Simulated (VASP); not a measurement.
# BN (P6_3/mmc) in VASP: further runs

The runs below take BN through single point, with PBE-based screened hybrid with 25 % exact exchange, PBE-based screened hybrid with 30 % exact exchange, PBE-based screened hybrid with 40 % exact exchange, PBE-based screened hybrid with 50 % exact exchange.

Everything below comes from runs of VASP 6.6.1. Logs are shortened: lines on timing, memory, paths and dates and some standing lists are left out, and cuts for length are marked.

### Step 1. The cell of the first run

Symmetry: P6_3/mmc, No. 194, hexagonal system. The conventional cell has a = 2.498 Å, b = 2.498 Å, c = 6.636 Å, α = 90.00°, β = 90.00°, γ = 120.00°. Within 1.9 Å of N (site symmetry -6m2) lie 3 B at 1.44 Å. Within 1.9 Å of B (site symmetry -6m2) lie 3 N at 1.44 Å.

### Step 2. Single point, PBE-based screened hybrid with 25 % exact exchange

The input, POSCAR:

```
BN
1.0
    2.4982400000      0.0000000000      0.0000000000
   -1.2491200000      2.1635393048      0.0000000000
    0.0000000000      0.0000000000      6.6357000000
N B
2 2
Direct
    0.6666666667      0.3333333333      0.2500000000
    0.3333333333      0.6666666667      0.7500000000
    0.6666666667      0.3333333333      0.7500000000
    0.3333333333      0.6666666667      0.2500000000
```

The input, INCAR.step1:

```
  ALGO = Normal
  EDIFF = 1E-5
  ENCUT = 520
  GGA = PE
  ISIF = 2
  ISMEAR = -1
  LASPH = T
  LCHARG = F
  LREAL = F
  LWAVE = T
  NBANDS = 16
  NELM = 80
  PREC = Accurate
  SIGMA = 0.05
```

The input, INCAR.step2:

```
  AEXX = 0.25
  ALGO = Normal
  EDIFF = 1E-7
  ENCUT = 520
  GGA = PE
  HFSCREEN = 0.2
  ISIF = 2
  ISMEAR = -1
  ISTART = 1
  LASPH = T
  LCHARG = F
  LHFCALC = T
  LREAL = F
  LWAVE = F
  NBANDS = 16
  NELM = 80
  PREC = Accurate
  PRECFOCK = Normal
  SIGMA = 0.05
```

The input, KPOINTS:

```
k-points
0
Gamma
  6 6 2
```

Potentials or basis: VASP PAW PBE potentials, release 64 (N, B).

On the command line:

```sh
$ cat potpaw_PBE.64/N/POTCAR potpaw_PBE.64/B/POTCAR > POTCAR
$ cp INCAR.step1 INCAR
$ mpirun -np 1 vasp_std > vasp.out
$ cp INCAR.step2 INCAR
$ mpirun -np 1 vasp_std > vasp.out
```

OUTCAR:

```text
AEXX = 0.25
   EDIFF = 1E-7
   ENCUT = 520
   GGA = PE
   HFSCREEN = 0.2
   ISIF = 2
   ISMEAR = -1
   ISTART = 1
   LASPH = T
   LHFCALC = T
   LREAL = F
   NELM = 80
   PREC = Accurate
   PRECFOCK = Normal

 ion  position               nearest neighbor table
   1  0.667  0.333  0.250-   4 1.44   4 1.44   4 1.44
   2  0.333  0.667  0.750-   3 1.44   3 1.44   3 1.44
   3  0.667  0.333  0.750-   2 1.44   2 1.44   2 1.44
   4  0.333  0.667  0.250-   1 1.44   1 1.44   1 1.44

  LATTYP: Found a hexagonal cell.
 ALAT       =     2.4982400000
 C/A-ratio  =     2.6561499296

  Lattice vectors:

 A1 = (   2.4982400000,   0.0000000000,   0.0000000000)
 A2 = (  -1.2491200000,   2.1635393048,   0.0000000000)
 A3 = (   0.0000000000,   0.0000000000,   6.6357000000)

Analysis of symmetry for initial positions (statically):
=====================================================================
 Subroutine PRICEL returns:
 Original cell was already a primitive cell.

 Routine SETGRP: Setting up the symmetry group for a
 hexagonal supercell.

 Subroutine GETGRP returns: Found 24 space group operations
 (whereof 12 operations were pure point group operations)
 out of a pool of 24 trial point group operations.

The static configuration has the point symmetry D_3d.
 The point group associated with its full space group is D_6h.

Analysis of symmetry for dynamics (positions and initial velocities):
=====================================================================
 Subroutine PRICEL returns:
 Original cell was already a primitive cell.

 Routine SETGRP: Setting up the symmetry group for a
 hexagonal supercell.

 Subroutine GETGRP returns: Found 24 space group operations
 (whereof 12 operations were pure point group operations)
 out of a pool of 24 trial point group operations.

The dynamic configuration has the point symmetry D_3d.
 The point group associated with its full space group is D_6h.

 Subroutine INISYM returns: Found 24 space group operations
 (whereof 12 operations are pure point group operations),
 and found     1 'primitive' translations

[... 88 lines left out ...]
   LREAL  =      F    real-space projection
   EDIFFG = 0.1E-05   stopping-criterion for IOM
   NSW    =      0    number of steps for IOM
   IBRION =     -1    ionic relax: 0-MD 1-quasi-New 2-CG
   NFREE  =      0    steps in history (QN), initial steepest desc. (CG)
   ISIF   =      2    stress and relaxation
   ISYM   =      3    0-nonsym 1-usesym 2-fastsym
   POTIM  = 0.5000    time-step for ionic-motion
   TEBEG  =    0.0;   TEEND  =   0.0 temperature during run
   PSTRESS=    0.0 pullay stress
   NELECT =      16.0000    total number of electrons
   NUPDOWN=      -1.0000    fix difference up-down
   EMIN   =  10.00;   EMAX   =-10.00  energy-range for DOS
   EFERMI =   0.00;   METHOD = LEGACY
   ISMEAR =    -1;   SIGMA  =   0.05  broadening in eV -4-tet -1-fermi 0-gaus
   EFERMI_NEDOS =   21; number of points for ismear=-14 and -15
   IALGO  =     38    algorithm
   IMIX   =      1    mixing-type and parameters
     AMIX     =   0.40;   BMIX     =  1.00
     AMIX_MAG =   1.60;   BMIX_MAG =  1.00
  volume/ion in A,a.u.               =       8.97        60.51
  Fermi-wavevector in a.u.,A,eV,Ry     =   1.250891  2.363842 21.289433  1.564729
  Thomas-Fermi vector in A             =   2.384864
   LORBIT       =      0    0 simple, 1 ext, 2 COOP (PROOUT), +10 PAW based schemes
   GGA     = PE    functional components
   LHFCALC =     T    Hartree Fock is set to
   PRECFOCK=normal    Normal, Fast or Accurate (Low or Medium for compatibility)
   ENCUT4O =  -1.0   cutoff for four orbital integrals eV
   NKREDX  =     1    reduce k-point grid by
   NKREDY  =     1    reduce k-point grid by
   NKREDZ  =     1    reduce k-point grid by
   AEXX    =    0.2500 exact exchange contribution
   HFSCREEN=    0.2000 screening length (either q_TF or 0.3 A-1)
   HFSCREENC=   0.2000 screening length for correlation (either q_TF or 0.3 A-1)
   ENCUTFOCK=  -1.0 apply spherical cutoff to Coloumb kernel
   IVDW    =     0    specifies the selected vdW correction
   LEPSILON=     F    determine dielectric tensor
   LRPA    =     F    only Hartree local field effects (RPA)
 non-spin polarized calculation
  energy-cutoff  :      520.00
  volume of cell :       35.87
 maximum number of plane-waves:       985
 NGX is ok and might be reduce to    20

 number of electron      15.9999997 magnetization

 Free energy of the ion-electron system (eV)
  ---------------------------------------------------
  ext. energy  EPLUGINS =         0.00000000
  ---------------------------------------------------
  free energy    TOTEN  =       -40.84948971 eV

  energy without entropy =      -40.84948971  energy(sigma->0) =      -40.84948971

 E-fermi :   2.5753     XC(G=0):  -8.3217

 val. band max:        1.4808953752   @ k =   0.3333   0.3333   0.5000
 cond. band min:       7.0984090539   @ k =   0.5000   0.0000   0.0000
 fundamental gap:      5.6175136787
 Fermi energy:         2.5753057651

 k-point     1 :       0.0000    0.0000    0.0000
  band No.  band energies     occupation
      1     -18.1660      2.00000
      2     -17.8546      2.00000
      3      -5.3452      2.00000
      4      -3.0493      2.00000
      5      -0.0847      2.00000
      6      -0.0847      2.00000
[... 243 lines left out ...]
      3      -7.2014      2.00000
      4      -7.2014      2.00000
      5      -6.4875      2.00000
      6      -6.4875      2.00000
[... 8 lines left out ...]
     15      20.9519      0.00000
     16      20.9519      0.00000

------------------------ aborting loop because EDIFF is reached ----------------------------------------

  FORCE on cell =-STRESS in cart. coord.  units (eV):
  Direction    XX          YY          ZZ          XY          YZ          ZX
  --------------------------------------------------------------------------------------
  -------------------------------------------------------------------------------------
  Total       -0.1750601     -0.1750601      0.5158272      0.0000000     -0.0000000      0.0000000
  in kB       -7.8200935     -7.8200935     23.0424747      0.0000000     -0.0000000      0.0000000
  external PRESSURE =       2.4674293 kB  Pullay stress =       0.0000000 kB

 VOLUME and BASIS-vectors are now :
 -----------------------------------------------------------------------------
  energy-cutoff  :      520.00
  volume of cell :       35.87
      direct lattice vectors                 reciprocal lattice vectors
     2.498240000  0.000000000  0.000000000     0.400281798  0.231102804  0.000000000
    -1.249120000  2.163539305  0.000000000     0.000000000  0.462205608  0.000000000
     0.000000000  0.000000000  6.635700000     0.000000000  0.000000000  0.150700002

 POSITION                                       TOTAL-FORCE (eV/Angst)
 -----------------------------------------------------------------------------------
      1.24912      0.72118      1.65892        -0.000000      0.000000      0.000000
     -0.00000      1.44236      4.97677        -0.000000      0.000000     -0.000000
      1.24912      0.72118      4.97677         0.000000      0.000000     -0.000000
     -0.00000      1.44236      1.65892        -0.000000     -0.000000      0.000000
 -----------------------------------------------------------------------------------
    total drift:                               -0.000000      0.000000     -0.000000

  FREE ENERGIE OF THE ION-ELECTRON SYSTEM (eV)
  ---------------------------------------------------
  free  energy   TOTEN  =       -40.8494897127 eV

  energy  without entropy=      -40.8494897127  energy(sigma->0) =      -40.84948971
```

Wall time 3.9 min (1 thread of Intel Xeon Platinum 8488C (Sapphire Rapids), shared host); peak memory 0.25 GiB.

Results:

```
Free energy            : -40.8495 eV
Pressure               : 0.2 GPa
Band gap on the k mesh : 5.62 eV (least direct gap 6.09 eV)
```

Stress tensor (GPa, compression positive):
```
-0.78  0.00  0.00
 0.00 -0.78  0.00
 0.00  0.00  2.30
```

Levels at points of the mesh, in eV from the valence-band top:
```
           k point  band 4  band 5  band 6  band 7  band 8  band 9  band 10  band 11  band 12  band 13
(0.00, 0.00, 0.00)   -4.53   -1.57   -1.57   -1.52   -1.52    6.47    12.10    13.38    13.38    13.52
(0.50, 0.00, 0.00)   -9.78   -4.63   -4.56   -1.55   -0.48    5.62     7.13    11.15    11.62    14.21
(0.00, 0.00, 0.50)   -5.80   -1.54   -1.54   -1.54   -1.54    9.03     9.03    13.45    13.45    13.45
(0.50, 0.00, 0.50)   -9.82   -4.60   -4.60   -1.00   -1.00    6.11     6.11    11.59    11.59    15.24
```

Caveat: the k points lie up to 0.48 Å⁻¹ apart; the PAW data sets were made with another functional, which shifts forces and pressure a little. A k mesh can miss the band edges.

### Step 3. Single point, PBE-based screened hybrid with 30 % exact exchange

POSCAR is that of step 2.

The input, INCAR.step1:

```
PREC = Accurate
ENCUT = 520
EDIFF = 1E-5
ISMEAR = -1
SIGMA = 0.05
LREAL = F
LASPH = T
NELM = 80
ALGO = Normal
ISIF = 2
LWAVE = T
LCHARG = F
GGA = PE
NBANDS = 16
```

The input, INCAR.step2:

```
PREC = Accurate
ENCUT = 520
EDIFF = 1E-7
ISMEAR = -1
SIGMA = 0.05
LREAL = F
LASPH = T
NELM = 80
ALGO = Normal
ISIF = 2
LWAVE = F
LCHARG = F
GGA = PE
LHFCALC = T
AEXX = 0.3
HFSCREEN = 0.2
PRECFOCK = Normal
ISTART = 1
NBANDS = 16
```

The input, KPOINTS:

```
regular mesh
0
Gamma
  6 6 2
```

Potentials or basis: VASP PAW PBE potentials, release 64 (N, B).

On the command line:

```sh
$ cat potpaw_PBE.64/N/POTCAR potpaw_PBE.64/B/POTCAR > POTCAR
$ cp INCAR.step1 INCAR
$ mpirun -np 1 vasp_std > vasp.out
$ cp INCAR.step2 INCAR
$ mpirun -np 1 vasp_std > vasp.out
```

Run time: 3.8 min. Hardware: 1 thread of Intel Xeon Platinum 8488C (Sapphire Rapids), shared host; peak memory 0.24 GiB.

The run converged. Its results:

```
Free energy            : -42.0039 eV
Pressure               : -0.7 GPa
Band gap on the k mesh : 5.90 eV (least direct gap 6.39 eV)
```

Stress tensor (GPa, compression positive):
```
-2.12  0.00  0.00
 0.00 -2.12  0.00
 0.00  0.00  2.18
```

Levels at points of the mesh, in eV from the valence-band top:
```
           k point  band 6  band 7  band 8  band 9  band 10  band 11
(0.00, 0.00, 0.00)   -1.61   -1.57   -1.57    6.71    12.45    13.75
(0.50, 0.00, 0.00)   -4.65   -1.57   -0.49    5.90     7.44    11.47
(0.00, 0.00, 0.50)   -1.59   -1.59   -1.59    9.32     9.32    13.82
(0.50, 0.00, 0.50)   -4.68   -1.01   -1.01    6.39     6.39    11.92
```

Caveat: the k points lie up to 0.48 Å⁻¹ apart; the PAW data sets were made with another functional, which shifts forces and pressure a little.

[end of part 1 of 2]
